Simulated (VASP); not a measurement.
# Al2O3 (P1) in VASP: single point with PBE

Aim: the single point of Al2O3 with PBE.

All numbers are computed with VASP 6.6.1; they aren't measurements. Logs are shortened: lines on timing, memory, paths and dates and some standing lists are left out, and cuts for length are marked.

## 1. The cell of the first run

The typed cell holds 20 atoms: a = 9.373 Å, b = 9.373 Å, c = 9.373 Å, α = 30.35°, β = 30.35°, γ = 30.35°.

## 2. Single point, PBE

Contents of INCAR:

```
SYSTEM = Al2O3
ALGO = Normal
EDIFF = 1E-7
ENCUT = 520
GGA = PE
ISIF = 2
ISMEAR = -1
LASPH = .True.
LCHARG = .False.
LREAL = Auto
LWAVE = .False.
NBANDS = 64
NELM = 60
PREC = Accurate
SIGMA = 0.17
```

Contents of KPOINTS:

```
k-points
0
Gamma
  4 4 4
  0 0 0
```

Contents of POSCAR:

```
Al2O3
1.0
   -2.4537300000     -1.4166620000      8.9340400000
    2.4537300000     -1.4166620000      8.9340400000
    0.0000000000      2.8333230000      8.9340400000
Al O
8 12
Direct
    0.1914124436      0.1661447899      0.1747551358
    0.0941787858      0.0674439780      0.0519760112
    0.3119428172      0.3025693328      0.3408563060
    0.4496286438      0.4073257009      0.3978419177
    0.6990176836      0.6641320197      0.6558808809
    0.5684455471      0.5882521273      0.5445371533
    0.8265898519      0.8139967793      0.8089994463
    0.9274574925      0.9515840263      0.8958621082
    0.9627626527      0.2999350393      0.5834547765
    0.6633191094      0.9422006489      0.2715817546
    0.3873594242      0.6324556655      0.8455560078
    0.5926658598      0.1636455520      0.8580870015
    0.8848579064      0.5333114852      0.1981654357
    0.1905662264      0.8898689207      0.5239118224
    0.4230836713      0.8250838913      0.1230821744
    0.1285892374      0.4191265011      0.7982598784
    0.8291739020      0.1074971079      0.4142295905
    0.1214027700      0.6589924803      0.3152680778
    0.3607601999      0.0989139495      0.6589798974
    0.6916662402      0.3703187407      0.0436850183
```

Potentials or basis: VASP PAW PBE potentials, release 64 (Al, O).

On the command line:

```
> cat potpaw_PBE.64/Al/POTCAR potpaw_PBE.64/O/POTCAR > POTCAR
> mpirun -np 1 vasp_std > vasp.out
```

OUTCAR:

```text
SYSTEM = Al2O3
   EDIFF = 1E-7
   ENCUT = 520
   GGA = PE
   ISIF = 2
   ISMEAR = -1
   LASPH = .True.
   LREAL = Auto
   NELM = 60
   PREC = Accurate

 ion  position               nearest neighbor table
   1  0.191  0.166  0.175-  14 1.67  13 1.82  12 1.91  15 2.01  17 2.19  16 2.27   2 2.85   7 2.91
                             7 2.91   7 2.96   6 3.09   6 3.26   6 3.29
   2  0.094  0.067  0.052-  19 1.85  16 1.90  17 1.97  18 1.98  20 1.98  15 1.99   4 2.82   1 2.85
                             4 2.86   4 2.89   5 3.31   5 3.33   5 3.34
   3  0.312  0.303  0.341-   9 1.76  18 1.86  10 1.89  19 1.94  20 2.14  11 2.22   4 2.68   5 2.76
                             5 2.87   5 3.06   8 3.07   8 3.30
   4  0.450  0.407  0.398-  19 1.86  17 1.88  16 1.95  20 1.98  15 2.01  18 2.02   3 2.68   2 2.82
                             2 2.86   2 2.89   7 3.28   7 3.30
   5  0.699  0.664  0.656-  11 1.85  20 1.85  18 2.00  10 2.06  19 2.10   9 2.18   3 2.76   6 2.84
                             3 2.87   3 3.06   2 3.31   2 3.33   2 3.34
   6  0.568  0.588  0.545-  13 1.80  14 1.88  11 1.88  12 1.98   9 2.12  10 2.20   5 2.84   8 2.89
                             8 2.90   8 2.94   1 3.09   1 3.26   1 3.29
   7  0.827  0.814  0.809-  15 1.90  17 1.91  16 1.95  12 2.05  14 2.11  13 2.22   1 2.91   8 2.91
                             1 2.91   1 2.96   4 3.28   4 3.30
   8  0.927  0.952  0.896-   9 1.74  10 1.83  12 1.96  11 2.10  14 2.18  13 2.27   6 2.89   6 2.90
                             7 2.91   6 2.94   3 3.07   3 3.30
   9  0.963  0.300  0.583-   8 1.74   3 1.76   6 2.12   5 2.18
  10  0.663  0.942  0.272-   8 1.83   3 1.89   5 2.06   6 2.20
  11  0.387  0.632  0.846-   5 1.85   6 1.88   8 2.10   3 2.22
  12  0.593  0.164  0.858-   1 1.91   8 1.96   6 1.98   7 2.05
  13  0.885  0.533  0.198-   6 1.80   1 1.82   7 2.22   8 2.27
  14  0.191  0.890  0.524-   1 1.67   6 1.88   7 2.11   8 2.18
  15  0.423  0.825  0.123-   7 1.90   2 1.99   1 2.01   4 2.01
  16  0.129  0.419  0.798-   2 1.90   7 1.95   4 1.95   1 2.27
  17  0.829  0.107  0.414-   4 1.88   7 1.91   2 1.97   1 2.19
  18  0.121  0.659  0.315-   3 1.86   2 1.98   5 2.00   4 2.02
  19  0.361  0.099  0.659-   2 1.85   4 1.86   3 1.94   5 2.10
  20  0.692  0.370  0.044-   5 1.85   4 1.98   2 1.98   3 2.14

  LATTYP: Found a trigonal (rhomboedric) cell.
 ALAT       =     9.3725553003
 COS(alpha) =     0.8629220752

  Lattice vectors:

 A1 = (  -2.4537300000,  -1.4166620000,   8.9340400000)
 A2 = (   2.4537300000,  -1.4166620000,   8.9340400000)
 A3 = (   0.0000000000,   2.8333230000,   8.9340400000)

Analysis of symmetry for initial positions (statically):
=====================================================================
 Subroutine PRICEL returns:
 Original cell was already a primitive cell.

 Routine SETGRP: Setting up the symmetry group for a
 trigonal (rhombohedral) supercell.

 Subroutine GETGRP returns: Found  1 space group operations
 (whereof  1 operations were pure point group operations)
 out of a pool of 12 trial point group operations.

The static configuration has the point symmetry C_1 .

Analysis of symmetry for dynamics (positions and initial velocities):
=====================================================================
 Subroutine PRICEL returns:
 Original cell was already a primitive cell.

 Routine SETGRP: Setting up the symmetry group for a
 trigonal (rhombohedral) supercell.

 Subroutine GETGRP returns: Found  1 space group operations
 (whereof  1 operations were pure point group operations)
 out of a pool of 12 trial point group operations.

The dynamic configuration has the point symmetry C_1 .

 Subroutine INISYM returns: Found  1 space group operations
 (whereof  1 operations are pure point group operations),
 and found     1 'primitive' translations

----------------------------------------------------------------------------------------

                                     Primitive cell

  volume of cell :     186.3340

  direct lattice vectors                    reciprocal lattice vectors
    -2.453730000 -1.416662000  8.934040000    -0.203771401 -0.117647474  0.037310477
     2.453730000 -1.416662000  8.934040000     0.203771401 -0.117647474  0.037310477
     0.000000000  2.833323000  8.934040000     0.000000000  0.235294948  0.037310490

  length of vectors
     9.372555300  9.372555300  9.372555145     0.238234724  0.238234724  0.238234727

  position of ions in fractional coordinates (direct lattice)
     0.191412444  0.166144790  0.174755136
     0.094178786  0.067443978  0.051976011
     0.311942817  0.302569333  0.340856306
[... 50 lines left out ...]

  Cartesian coordinates                     Fractional coordinates (reciprocal lattice)
    -0.050942850 -0.029411869  0.009327619     0.250000000 -0.000000000  0.000000000
     0.050942850 -0.029411869  0.009327619    -0.000000000  0.250000000  0.000000000
     0.000000000  0.058823737  0.009327623     0.000000000  0.000000000  0.250000000

  Length of vectors
     0.059558681  0.059558681  0.059558682

  Shift w.r.t. Gamma in fractional coordinates (k-lattice)
     0.000000000  0.000000000  0.000000000

 Subroutine IBZKPT returns following result:
 ===========================================

 Found     36 irreducible k-points:

 Following reciprocal coordinates:
            Coordinates               Weight
  0.000000  0.000000  0.000000      1.000000
  0.250000 -0.000000  0.000000      2.000000
 -0.000000  0.250000  0.000000      2.000000
  0.000000  0.000000  0.250000      2.000000
  0.500000 -0.000000  0.000000      1.000000
 -0.000000  0.500000  0.000000      1.000000
[... 16 lines left out ...]
  0.250000  0.250000  0.250000      2.000000
  0.500000  0.250000  0.250000      2.000000
 [... further k-points ...]
   k-points           NKPTS =     36   k-points in BZ     NKDIM =     36   number of bands    NBANDS=     64
   number of dos      NEDOS =    301   number of ions     NIONS =     20
   total plane-waves  NPLWV = 343000
   dimension x,y,z NGX =    70 NGY =   70 NGZ =   70
   dimension x,y,z NGXF=   140 NGYF=  140 NGZF=  140
   ions per type =               8  12
   NGX,Y,Z   is equivalent  to a cutoff of  12.42, 12.42, 12.42 a.u.
   NGXF,Y,Z  is equivalent  to a cutoff of  24.83, 24.83, 24.83 a.u.
 SYSTEM =  Al2O3
   PREC   = accura    normal or accurate (medium, high low for compatibility)
   ISTART =      0    job   : 0-new  1-cont  2-samecut
   ICHARG =      2    charge: 1-file 2-atom 10-const
   ISPIN  =      1    spin polarized calculation?
   LNONCOLLINEAR =      F non collinear calculations
   LSORBIT =      F    spin-orbit coupling
   LASPH  =      T    aspherical Exc in radial PAW
   ENCUT  =  520.0 eV  38.22 Ry    6.18 a.u.  17.43 17.43 17.43*2*pi/ulx,y,z
   NELM   =     60;   NELMIN=  2; NELMDL= -5     # of ELM steps
   EDIFF  = 0.1E-06   stopping-criterion for ELM
   LREAL  =      T    real-space projection
   EDIFFG = 0.1E-05   stopping-criterion for IOM
   NSW    =      0    number of steps for IOM
   IBRION =     -1    ionic relax: 0-MD 1-quasi-New 2-CG
   NFREE  =      0    steps in history (QN), initial steepest desc. (CG)
   ISIF   =      2    stress and relaxation
   ISYM   =      2    0-nonsym 1-usesym 2-fastsym
   POTIM  = 0.5000    time-step for ionic-motion
   TEBEG  =    0.0;   TEEND  =   0.0 temperature during run
   PSTRESS=    0.0 pullay stress
   NELECT =      96.0000    total number of electrons
   NUPDOWN=      -1.0000    fix difference up-down
   EMIN   =  10.00;   EMAX   =-10.00  energy-range for DOS
   EFERMI =   0.00;   METHOD = LEGACY
   ISMEAR =    -1;   SIGMA  =   0.17  broadening in eV -4-tet -1-fermi 0-gaus
   EFERMI_NEDOS =   21; number of points for ismear=-14 and -15
   IALGO  =     38    algorithm
   IMIX   =      4    mixing-type and parameters
     AMIX     =   0.40;   BMIX     =  1.00
     AMIX_MAG =   1.60;   BMIX_MAG =  1.00
  volume/ion in A,a.u.               =       9.32        62.87
  Fermi-wavevector in a.u.,A,eV,Ry     =   1.312405  2.480086 23.434770  1.722407
  Thomas-Fermi vector in A             =   2.442800
   LORBIT       =      0    0 simple, 1 ext, 2 COOP (PROOUT), +10 PAW based schemes
   GGA     = PE    functional components
   LHFCALC =     F    Hartree Fock is set to
   AEXX    =    0.0000 exact exchange contribution
   IVDW    =     0    specifies the selected vdW correction
   LEPSILON=     F    determine dielectric tensor
   LRPA    =     F    only Hartree local field effects (RPA)
 non-spin polarized calculation
  energy-cutoff  :      520.00
  volume of cell :      186.33
 maximum number of plane-waves:      5040
 NGX is ok and might be reduce to    70
   NGX = 35   NGY = 35   NGZ = 35

 number of electron      95.9999999 magnetization

 Free energy of the ion-electron system (eV)
  ---------------------------------------------------
  ext. energy  EPLUGINS =         0.00000000
  ---------------------------------------------------
  free energy    TOTEN  =      -146.44504531 eV

  energy without entropy =     -146.44504318  energy(sigma->0) =     -146.44504425

 E-fermi :   8.0167     XC(G=0): -11.2310

 val. band max:        5.4086374608   @ k =   0.0000   0.0000   0.0000
 cond. band min:       9.9816352751   @ k =   0.0000   0.0000   0.0000
 fundamental gap:      4.5729978144
 Fermi energy:         8.0167339471

 k-point     1 :       0.0000    0.0000    0.0000
  band No.  band energies     occupation
      1     -13.5254      2.00000
      2     -12.7717      2.00000
      3     -12.5346      2.00000
      4     -11.5696      2.00000
      5     -11.4323      2.00000
      6     -11.3392      2.00000
[... 1501 lines left out ...]
     59      15.6427      0.00000
     60      15.9013      0.00000

 [... further k-points ...]

 [bands above 60 left out]

------------------------ aborting loop because EDIFF is reached ----------------------------------------

  FORCE on cell =-STRESS in cart. coord.  units (eV):
  Direction    XX          YY          ZZ          XY          YZ          ZX
  --------------------------------------------------------------------------------------
  -------------------------------------------------------------------------------------
  Total       -6.9501484     -4.5801319     -9.0776120     -1.5678963      0.4807031     -0.9362271
  in kB      -59.7602771    -39.3818858    -78.0530971    -13.4814269      4.1332859     -8.0500715
  external PRESSURE =     -59.0650866 kB  Pullay stress =       0.0000000 kB

 VOLUME and BASIS-vectors are now :
 -----------------------------------------------------------------------------
  energy-cutoff  :      520.00
  volume of cell :      186.33
      direct lattice vectors                 reciprocal lattice vectors
    -2.453730000 -1.416662000  8.934040000    -0.203771401 -0.117647474  0.037310477
     2.453730000 -1.416662000  8.934040000     0.203771401 -0.117647474  0.037310477
     0.000000000  2.833323000  8.934040000     0.000000000  0.235294948  0.037310490

 POSITION                                       TOTAL-FORCE (eV/Angst)
 -----------------------------------------------------------------------------------
     -0.06200     -0.01140      4.75570         0.742894     -2.511092     -2.501233
     -0.06560     -0.08170      1.90830         0.420953      0.366594     -0.109930
     -0.02300      0.09520      8.53530        -1.330327     -2.576022      0.602242
     -0.10380     -0.08680     11.21040         0.856879     -0.190174      0.743563
     -0.08560     -0.07280     18.03810         0.422243     -0.442851     -0.037453
      0.04860     -0.09580     15.19890        -0.718276      0.543574      0.700757
[... 12 lines left out ...]
     -0.64250      1.21590      9.99410        -2.548235      0.335362     -1.617272
     -0.78850     -1.38070      9.87810        -0.794750     -0.382711      1.086695
 -----------------------------------------------------------------------------------
    total drift:                                0.000309     -0.000951     -0.010821

  FREE ENERGIE OF THE ION-ELECTRON SYSTEM (eV)
  ---------------------------------------------------
  free  energy   TOTEN  =      -146.4450453133 eV

  energy  without entropy=     -146.4450431823  energy(sigma->0) =     -146.44504425
```

It took 51 min on 1 thread of Oxide Virtual Turin-like, shared host; peak memory 0.77 GiB.

Results:

```
Free energy            : -146.4450 eV
Pressure               : -5.9 GPa
Largest force          : 4.801 eV/Å
Band gap on the k mesh : 4.57 eV
```

Forces in eV/Å, atoms in the order of the input:
```
Al   0.743 -2.511 -2.501
Al   0.421  0.367 -0.110
Al  -1.330 -2.576  0.602
Al   0.857 -0.190  0.744
Al   0.422 -0.443 -0.037
Al  -0.718  0.544  0.701
Al  -0.166 -0.216 -0.188
Al  -1.231  0.826 -0.719
O    0.881 -0.582  1.348
O    0.084  0.563 -0.962
O    1.784  2.136 -1.417
O    0.685  0.251 -0.182
O    0.737 -2.430 -0.664
O   -2.184  3.853  1.855
O   -1.319 -0.512 -0.960
O    1.088 -0.450  1.886
O    0.289  0.350  0.225
O    2.300  1.068  0.911
O   -2.548  0.335 -1.617
O   -0.795 -0.383  1.087
```

Stress tensor (GPa, compression positive):
```
-5.98 -1.35 -0.81
-1.35 -3.94  0.41
-0.81  0.41 -7.81
```

Caveat: the cell stands under tension; forces of over 1 eV/Å act on the atoms, so gaps and moduli don't describe the material at rest. A k mesh can miss the band edges.
